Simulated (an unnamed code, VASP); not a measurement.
## SbS: VASP beside the unnamed code

INCAR

```
  PREC = Accurate
  ENCUT = 520
  EDIFF = 1E-6
  ISMEAR = 0
  SIGMA = 0.1
  LREAL = F
  LASPH = T
  NELM = 100
  ALGO = Normal
  ISIF = 2
  LWAVE = F
  LCHARG = T
  GGA = PE
  LELF = T
  LVHAR = T
  NBANDS = 19
```

KPOINTS

```
Automatic mesh
0
Gamma
  12 8 4
```

The input POSCAR:

```
SbS
1.0
    3.8500541056     -0.0073519360     -0.0277051904
    0.0410508891      5.0658753664     -0.0541959260
    0.2950046098      0.9974686021     10.0083841349
Sb S
2 2
Direct
    0.2646180567      0.7984986014      0.4238292008
    0.7353819433      0.2015013986      0.5761707992
    0.7331455754      0.4115409732      0.3597691838
    0.2668544246      0.5884590268      0.6402308162
```

Input for the unnamed code:

```yaml
crystal:
  lattice:
    - [3.8500541056, -0.007351936, -0.0277051904]
    - [0.0410508891, 5.0658753664, -0.054195926]
    - [0.2950046098, 0.9974686021, 10.0083841349]
  atoms:
    - { symbol: Sb, position: [0.2646180567, 0.7984986014, 0.4238292008] }
    - { symbol: Sb, position: [0.7353819433, 0.2015013986, 0.5761707992] }
    - { symbol: S, position: [0.7331455754, 0.4115409732, 0.3597691838] }
    - { symbol: S, position: [0.2668544246, 0.5884590268, 0.6402308162] }
basis:
  ecutwfc: 420
kpoints:
  mp_grid: { grid: [12, 8, 4] }
hamiltonian:
  xc: pbe
scf:
  occupations: { method: gaussian, width: 0.1 }
output:
  forces: true
  stress: true
  eigenvalues: true
```

Alike in both runs: task single point; functional PBE; k mesh 12 × 8 × 4; occupations gaussian, width 0.1 eV; no spin polarisation.

|  | VASP | unnamed code |
| --- | --- | --- |
| version | VASP 6.6.1 | unnamed code |
| potentials or method | VASP PAW PBE potentials, release 64 (Sb, S), cutoff 520 eV | scalar-relativistic, plane waves, PAW |
| valence electrons in the cell | 22 | 42 |

The unnamed code gave:

- gap on the k mesh at the Fermi level (eV): none
- rms of the force components (eV/Å): 0.520

Problem. What did VASP give for the same quantities?

Solution. gap on the k mesh at the Fermi level (eV): none; rms of the force components (eV/Å): 0.540.

Atom by atom the forces differ by 0.020 eV/Å (rms over components). A gap of «none» marks a metal or a gap that the smearing closes. The functional is the same, so the differences come from potentials, cutoffs and numerics. VASP's potentials hold 22 valence electrons a cell and the unnamed code's 42, so a difference there can come from the potentials and not from the codes.

Spin-orbit coupling is off throughout.

How long it took:

|  | VASP | unnamed code |
| --- | --- | --- |
| wall time | not given | 71 s |
| run on | 1 core | 1 thread |
| processor | Intel Xeon Platinum 8259CL (Skylake/Cascade Lake) | not recorded |
| launch command | `mpirun -np 1 vasp_std > vasp.out` | `dft run input.yaml --threads 1 --pin off --max-ram 1331MiB --backend cpu --events-out ev --progress --plain --runs-dir out` |

Each time is that of a single run on a shared host, so it is rough. A time includes anything else that the run computed. The unnamed code was a development build. These times show the scale of the cost.
